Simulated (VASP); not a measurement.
# MnO (rocksalt type) (Fm-3m) in VASP: a series of runs

MnO (rocksalt type) is run at these levels: PBE; tasks: electric field gradients.

All numbers are computed with VASP 6.6.1; they aren't measurements. Logs are shortened: lines on timing, memory, paths and dates and some standing lists are left out, and cuts for length are marked.

## (1) The cell of the first run

It takes space group Fm-3m (No. 225, cubic). The conventional cell has a = 4.483 Å, b = 4.483 Å, c = 4.483 Å, α = 90.00°, β = 90.00°, γ = 90.00°. Within 3.0 Å of Mn (site symmetry m-3m) lie 6 O at 2.24 Å. O (site symmetry m-3m) has 6 Mn at 2.24 Å within 3.0 Å.

## (2) Electric field gradients, PBE, collinear spin, ferromagnetic start (volume scaled by 1.03)

The input, INCAR:

```
SYSTEM = MnO
ALGO     = Normal         ! electronic algorithm
EDIFF    = 1E-8           ! SCF threshold, eV
ENCUT    = 520            ! plane-wave cutoff, eV
GGA      = PE             ! functional
ISIF     = 2              ! what is computed and relaxed
ISMEAR   = -1             ! smearing method
ISPIN    = 2              ! spin polarisation
LASPH    = .TRUE.         ! aspherical terms in the spheres
LCHARG   = .FALSE.        ! write CHGCAR
LEFG     = .TRUE.       
LMAXMIX  = 4              ! l up to which the mixer works
LORBIT   = 11             ! projections on sites
LREAL    = .FALSE.        ! projectors in reciprocal space
LWAVE    = .FALSE.        ! write WAVECAR
MAGMOM   = 4 0            ! initial moments
NBANDS   = 20             ! bands
NELM     = 150            ! most SCF steps
PREC     = Accurate       ! precision mode
SIGMA    = 0.05           ! smearing width, eV
```

The input, KPOINTS:

```
k-points
0
G
  13 13 13
  0 0 0
```

The input, POSCAR:

```
MnO
1.0
    0.0000000000      2.2416853692      2.2416853692
    2.2416853692      0.0000000000      2.2416853692
    2.2416853692      2.2416853692      0.0000000000
Mn O
1 1
Direct
    0.0000000000      0.0000000000      0.0000000000
    0.5000000000      0.5000000000      0.5000000000
```

Potentials or basis: VASP PAW PBE potentials, release 64 (Mn_pv, O).

On the command line:

```bash
$ cat potpaw_PBE.64/Mn_pv/POTCAR potpaw_PBE.64/O/POTCAR > POTCAR
$ mpirun -np 1 vasp_std > vasp.out
```

OUTCAR:

```text
SYSTEM = MnO
   EDIFF = 1E-8
   ENCUT = 520
   GGA = PE
   ISIF = 2
   ISMEAR = -1
   ISPIN = 2
   LASPH = .TRUE.
   LORBIT = 11
   LREAL = .FALSE.
   NELM = 150
   PREC = Accurate

 ion  position               nearest neighbor table
   1  0.000  0.000  0.000-   2 2.24   2 2.24   2 2.24   2 2.24   2 2.24   2 2.24
   2  0.500  0.500  0.500-   1 2.24   1 2.24   1 2.24   1 2.24   1 2.24   1 2.24

  LATTYP: Found a face centered cubic cell.
 ALAT       =     4.4833707384

  Lattice vectors:

 A1 = (   0.0000000000,   2.2416853692,   2.2416853692)
 A2 = (   2.2416853692,   0.0000000000,   2.2416853692)
 A3 = (   2.2416853692,   2.2416853692,   0.0000000000)

Analysis of symmetry for initial positions (statically):
=====================================================================
 Subroutine PRICEL returns:
 Original cell was already a primitive cell.

 Routine SETGRP: Setting up the symmetry group for a
 face centered cubic supercell.

 Subroutine GETGRP returns: Found 48 space group operations
 (whereof 48 operations were pure point group operations)
 out of a pool of 48 trial point group operations.

The static configuration has the point symmetry O_h .

Analysis of symmetry for dynamics (positions and initial velocities):
=====================================================================
 Subroutine PRICEL returns:
 Original cell was already a primitive cell.

 Routine SETGRP: Setting up the symmetry group for a
 face centered cubic supercell.

 Subroutine GETGRP returns: Found 48 space group operations
 (whereof 48 operations were pure point group operations)
 out of a pool of 48 trial point group operations.

The dynamic configuration has the point symmetry O_h .

Analysis of structural, dynamic, and magnetic symmetry:
=====================================================================
 Subroutine PRICEL returns:
 Original cell was already a primitive cell.

 Routine SETGRP: Setting up the symmetry group for a
 face centered cubic supercell.

 Subroutine GETGRP returns: Found 48 space group operations
 (whereof 48 operations were pure point group operations)
 out of a pool of 48 trial point group operations.

[... 163 lines left out ...]
      6       3.6087      1.00000
[... 541 lines left out ...]
     19      29.3124      0.00000
     20      30.4012      0.00000

 [... further k-points ...]

 spin component 2

 k-point     1 :       0.0000    0.0000    0.0000
  band No.  band energies     occupation
      1     -38.4488      1.00000
      2     -38.4488      1.00000
      3     -38.4488      1.00000
      4     -12.3733      1.00000
      5       3.9983      1.00000
      6       3.9983      1.00000
[... 541 lines left out ...]
     19      30.5404      0.00000
     20      31.1735      0.00000

 [... further k-points ...]

------------------------ aborting loop because EDIFF is reached ----------------------------------------

  FORCE on cell =-STRESS in cart. coord.  units (eV):
  Direction    XX          YY          ZZ          XY          YZ          ZX
  --------------------------------------------------------------------------------------
  -------------------------------------------------------------------------------------
  Total       -0.3570333     -0.3570333     -0.3570333      0.0000000      0.0000000      0.0000000
  in kB      -25.3901547    -25.3901547    -25.3901547      0.0000000      0.0000000      0.0000000
  external PRESSURE =     -25.3901547 kB  Pullay stress =       0.0000000 kB

 VOLUME and BASIS-vectors are now :
 -----------------------------------------------------------------------------
  energy-cutoff  :      520.00
  volume of cell :       22.53
      direct lattice vectors                 reciprocal lattice vectors
     0.000000000  2.241685369  2.241685369    -0.223046466  0.223046466  0.223046466
     2.241685369  0.000000000  2.241685369     0.223046466 -0.223046466  0.223046466
     2.241685369  2.241685369  0.000000000     0.223046466  0.223046466 -0.223046466

 POSITION                                       TOTAL-FORCE (eV/Angst)
 -----------------------------------------------------------------------------------
      0.00000      0.00000      0.00000         0.000000     -0.000000      0.000000
      2.24169      2.24169      2.24169        -0.000000      0.000000      0.000000
 -----------------------------------------------------------------------------------
    total drift:                                0.000000     -0.000000     -0.000000

  FREE ENERGIE OF THE ION-ELECTRON SYSTEM (eV)
  ---------------------------------------------------
  free  energy   TOTEN  =       -16.4014448584 eV

  energy  without entropy=      -16.3938787840  energy(sigma->0) =      -16.39766182

 Electric field gradients (V/A^2)
---------------------------------------------------------------------
 ion       V_xx      V_yy      V_zz      V_xy      V_xz      V_yz
---------------------------------------------------------------------
   1       0.000     0.000     0.000     0.003     0.003     0.003
   2      -0.000    -0.000     0.000     0.001     0.001     0.001
---------------------------------------------------------------------

 Electric field gradients after diagonalization (V/A^2)
 (convention: |V_zz| > |V_xx| > |V_yy|)
----------------------------------------------------------------------
 ion       V_xx      V_yy      V_zz     asymmetry (V_yy - V_xx)/ V_zz
----------------------------------------------------------------------
   1      -0.003    -0.003     0.006       0.000
   2      -0.001    -0.001     0.002       0.000
----------------------------------------------------------------------

           NMR quadrupolar parameters

 Cq : quadrupolar parameter    Cq=e*Q*V_zz/h
 eta: asymmetry parameters     (V_yy - V_xx)/ V_zz
 Q  : nuclear electric quadrupole moment in mb (millibarn)
----------------------------------------------------------------------
 ion       Cq(MHz)       eta       Q (mb)
----------------------------------------------------------------------
   1       0.000       0.000       1.000
   2       0.000       0.000       1.000
----------------------------------------------------------------------

 total charge

# of ion       s       p       d       tot
------------------------------------------
    1        0.200   6.168   4.960  11.328
    2        1.561   3.406   0.000   4.967
--------------------------------------------------
tot          1.760   9.574   4.960  16.294

 magnetization (x)

# of ion       s       p       d       tot
------------------------------------------
    1        0.035   0.025   4.319   4.379
    2        0.030   0.176   0.000   0.206
--------------------------------------------------
tot          0.065   0.201   4.319   4.585
```

stdout:

```text
POSCAR found type information on POSCAR MnO
 POSCAR found :  2 types and       2 ions
 scaLAPACK will be used
 LDA part: xc-table for (Slater+PW92), standard interpolation
 POSCAR, INCAR and KPOINTS ok, starting setup
 FFT: planning ... GRIDC
 FFT: planning ... GRID_SOFT
 FFT: planning ... GRID
 WAVECAR not read
 entering main loop
ion   1

ion   2
```

Run time: 42 s. Hardware: 1 thread of Intel Xeon Platinum 8375C at 2.90GHz (Ice Lake), shared host; peak memory 0.19 GiB.

Results:

- Free energy: -16.4014 eV
- Pressure: -2.5 GPa
- Net moment: 4.83 μB per cell
- Site moments: Mn +4.38; O +0.21 μB
- Valence electrons inside the program's atomic spheres: Mn 11.33; O 4.97

Caveat: without QUAD_EFG the Cq values of the log hold for a quadrupole moment of 1 mb, not for the nuclei; a cell with one magnetic atom can't hold antiferromagnetic order, which such compounds often take; semilocal functionals often make such compounds metallic where correlation or magnetic order opens a gap, which also shifts bond lengths.

## (3) Electric field gradients, PBE, collinear spin, ferromagnetic start (volume scaled by 1.06)

The input, INCAR:

```
SYSTEM = MnO
ALGO = Normal
EDIFF = 1E-8
ENCUT = 520
GGA = PE
ISIF = 2
ISMEAR = -1
ISPIN = 2
LASPH = .True.
LCHARG = .False.
LEFG = .True.
LMAXMIX = 4
LORBIT = 11
LREAL = .False.
LWAVE = .False.
MAGMOM = 4 0
NBANDS = 20
NELM = 150
PREC = Accurate
SIGMA = 0.05
```

The input, KPOINTS:

```
k-points
0
Gamma
  13 13 13
  0 0 0
```

The input, POSCAR:

```
MnO
1.0
    0.0000000000      2.2632413586      2.2632413586
    2.2632413586      0.0000000000      2.2632413586
    2.2632413586      2.2632413586      0.0000000000
Mn O
1 1
Direct
    0.0000000000      0.0000000000      0.0000000000
    0.5000000000      0.5000000000      0.5000000000
```

Potentials or basis: VASP PAW PBE potentials, release 64 (Mn_pv, O).

On the command line:

```bash
$ cat potpaw_PBE.64/Mn_pv/POTCAR potpaw_PBE.64/O/POTCAR > POTCAR
$ mpirun -np 1 vasp_std > vasp.out
```

OUTCAR:

```text
SYSTEM = MnO
   EDIFF = 1E-8
   ENCUT = 520
   GGA = PE
   ISIF = 2
   ISMEAR = -1
   ISPIN = 2
   LASPH = .True.
   LORBIT = 11
   LREAL = .False.
   NELM = 150
   PREC = Accurate

 ion  position               nearest neighbor table
   1  0.000  0.000  0.000-   2 2.26   2 2.26   2 2.26   2 2.26   2 2.26   2 2.26
   2  0.500  0.500  0.500-   1 2.26   1 2.26   1 2.26   1 2.26   1 2.26   1 2.26

  LATTYP: Found a face centered cubic cell.
 ALAT       =     4.5264827172

  Lattice vectors:

 A1 = (   0.0000000000,   2.2632413586,   2.2632413586)
 A2 = (   2.2632413586,   0.0000000000,   2.2632413586)
 A3 = (   2.2632413586,   2.2632413586,   0.0000000000)

Analysis of symmetry for initial positions (statically):
=====================================================================
[... 1347 lines left out ...]
 ion       V_xx      V_yy      V_zz     asymmetry (V_yy - V_xx)/ V_zz
----------------------------------------------------------------------
   1      -0.002    -0.002     0.004       0.000
   2      -0.002    -0.002     0.004       0.000
----------------------------------------------------------------------

           NMR quadrupolar parameters

 Cq : quadrupolar parameter    Cq=e*Q*V_zz/h
 eta: asymmetry parameters     (V_yy - V_xx)/ V_zz
 Q  : nuclear electric quadrupole moment in mb (millibarn)
----------------------------------------------------------------------
 ion       Cq(MHz)       eta       Q (mb)
----------------------------------------------------------------------
   1       0.000       0.000       1.000
   2       0.000       0.000       1.000
----------------------------------------------------------------------

 total charge

# of ion       s       p       d       tot
------------------------------------------
    1        0.196   6.160   4.945  11.300
    2        1.561   3.395   0.000   4.956
--------------------------------------------------
tot          1.756   9.555   4.945  16.256

 magnetization (x)

# of ion       s       p       d       tot
------------------------------------------
    1        0.036   0.025   4.359   4.420
    2        0.029   0.178   0.000   0.207
--------------------------------------------------
tot          0.065   0.203   4.359   4.627
```

stdout:

```text
POSCAR found type information on POSCAR MnO
 POSCAR found :  2 types and       2 ions
 scaLAPACK will be used
 LDA part: xc-table for (Slater+PW92), standard interpolation
 POSCAR, INCAR and KPOINTS ok, starting setup
 FFT: planning ... GRIDC
 FFT: planning ... GRID_SOFT
 FFT: planning ... GRID
 WAVECAR not read
 entering main loop
ion   1

ion   2
```

Wall time 42 s (1 thread of Intel Xeon Platinum 8375C at 2.90GHz (Ice Lake), shared host); peak memory 0.18 GiB.

Results:

- Free energy: -16.3858 eV
- Pressure: -5.5 GPa
- Net moment: 4.89 μB per cell
- Site moments: Mn +4.42; O +0.21 μB
- Valence electrons inside the program's atomic spheres: Mn 11.30; O 4.96

Levels at points of the mesh, in eV from the Fermi level:
Spin up:
```csv
k point,band 8,band 9,band 10,band 11,band 12,band 13,band 14,band 15,band 16,band 17
"(0.00, 0.00, 0.00)",-3.13,-3.13,-3.13,-2.64,-2.64,-0.68,13.87,15.95,15.95,15.95
```
Spin down:
```
           k point  band 4  band 5  band 6  band 7  band 8  band 9  band 10  band 11
(0.00, 0.00, 0.00)  -19.31   -3.04   -3.04   -3.04    0.68    0.94     0.94     0.94
```

Caveat: without QUAD_EFG the Cq values of the log hold for a quadrupole moment of 1 mb, not for the nuclei; a cell with one magnetic atom can't hold antiferromagnetic order, which such compounds often take; semilocal functionals often make such compounds metallic where correlation or magnetic order opens a gap, which also shifts bond lengths.

[end of part 1 of 2]
